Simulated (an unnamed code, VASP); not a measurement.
**One calculation of MgZrH5, two programs**

```
Mg Zr H
1.0
     3.25165    0.00000    0.00000
     0.00000    3.25165    0.00000
     0.00000    0.00000    5.85098
Mg Zr H
1 1 5
Cartesian
  1.6258 1.6258 0.0000
  0.0000 0.0000 2.9255
  0.0000 1.6258 1.7727
  0.0000 1.6258 4.0782
  1.6258 0.0000 1.7727
  1.6258 0.0000 4.0782
  0.0000 0.0000 0.0000
```

Change from the starting cell: species swapped into the TlPPt5 type (P4/mmm, No. 123).

Alike in both runs: task single point; functional PBE; k mesh 6 × 6 × 4; occupations gaussian, width 0.1 eV; no spin polarisation.

```csv
,VASP,unnamed code
version,VASP 6.6.1,unnamed code
potentials or method,"VASP PAW PBE potentials, release 64 (Mg, Zr_sv, H)","scalar-relativistic, plane waves, PAW"
plane-wave cutoff (eV),520,420
valence electrons in the cell,19,27
```

```tsv
	VASP	unnamed code	unnamed code less VASP
gap on the k mesh at the Fermi level (eV)	none	none	-
pressure (GPa)	-2.1	-1.9	+0.25
traceless stress, the component that is largest in VASP (GPa)	-6.91	-6.91	-0.010
rms of the force components (eV/Å)	0.233	0.230	-0.0031
```

Atom by atom the forces differ by 0.003 eV/Å (rms over components). A gap of «none» marks a metal or a gap that the smearing closes. VASP's potentials hold 19 valence electrons a cell and the unnamed code's 27, so a difference there can come from the potentials and not from the codes.

Time and hardware:

|  | VASP | unnamed code |
| --- | --- | --- |
| wall time | not given | 3.8 s |
| run on | 1 core | 1 thread |
| processor | Intel Xeon 8259CL | Arm Neoverse N1 |
| launch command | `mpirun -np 1 vasp_std > vasp.out` | `dft run input.yaml --threads 1 --pin off --max-ram 2048MiB --backend cpu --events-out ev --progress --plain --runs-dir out` |

Each time is that of a single run on a shared host, so it is rough. A run may also have computed things that aren't shown. The unnamed code was a development build.
